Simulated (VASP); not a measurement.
SnO2: single point with PBE+D3(BJ)

SnO2:

```
Sn O
1.0
     1.61709    0.93363    4.80059
    -1.61709    0.93363    4.80059
     0.00000   -1.86726    4.80059
Sn O
1 2
Direct
  0.50000 0.50000 0.50000
  0.76283 0.76283 0.76283
  0.23717 0.23717 0.23717
```

| Item | Value |
| --- | --- |
| Program | VASP 6.6.1 |
| Task | single point |
| Functional | PBE |
| Dispersion | D3(BJ) |
| Potentials or basis | VASP PAW PBE potentials, release 64 (Sn_d, O) |
| Cutoff | 520 eV |
| k mesh | 10 × 10 × 10 |
| Occupations | fermi-dirac, width 0.05 eV |
| Spin | no spin polarisation |

| Item | Value |
| --- | --- |
| Pressure | -2.1 GPa |
| Largest force | 0.074 eV/Å |
| Band gap on the k mesh | 1.91 eV (least direct gap 2.03 eV) |
| Dispersion energy per atom | -0.177 eV |

Forces in eV/Å, atoms in the order of the input:
```
Sn   0.000  0.000  0.000
O    0.000  0.000  0.074
O    0.000  0.000 -0.074
```

Stress tensor (GPa, compression positive):
```
-1.79  0.00  0.00
 0.00 -1.79  0.00
 0.00  0.00 -2.81
```

Levels at points of the mesh, in eV from the valence-band top:
```tsv
k point	band 10	band 11	band 12	band 13	band 14	band 15	band 16	band 17
(0.00, 0.00, 0.00)	-1.26	-0.89	-0.89	-0.11	1.91	5.71	11.01	11.01
(0.50, 0.00, 0.00)	-2.93	-1.46	-0.59	-0.55	5.29	7.70	10.04	12.31
(0.50, 0.50, 0.00)	-3.02	-1.13	-0.45	-0.02	5.03	6.90	10.69	11.31
(0.50, 0.50, 0.50)	-1.33	-1.25	-0.84	-0.84	3.16	5.64	11.19	11.19
```

Run time: 2.9 min on 1 thread of Intel(R) Xeon(R) Platinum 8175M CPU @ 2.50GHz (Skylake/Cascade Lake), on a shared host, peak memory 0.3 GiB.

Caveat: three body term missing; spin-orbit coupling is left out, which moves the levels of the heavy elements. A k mesh can miss the band edges.
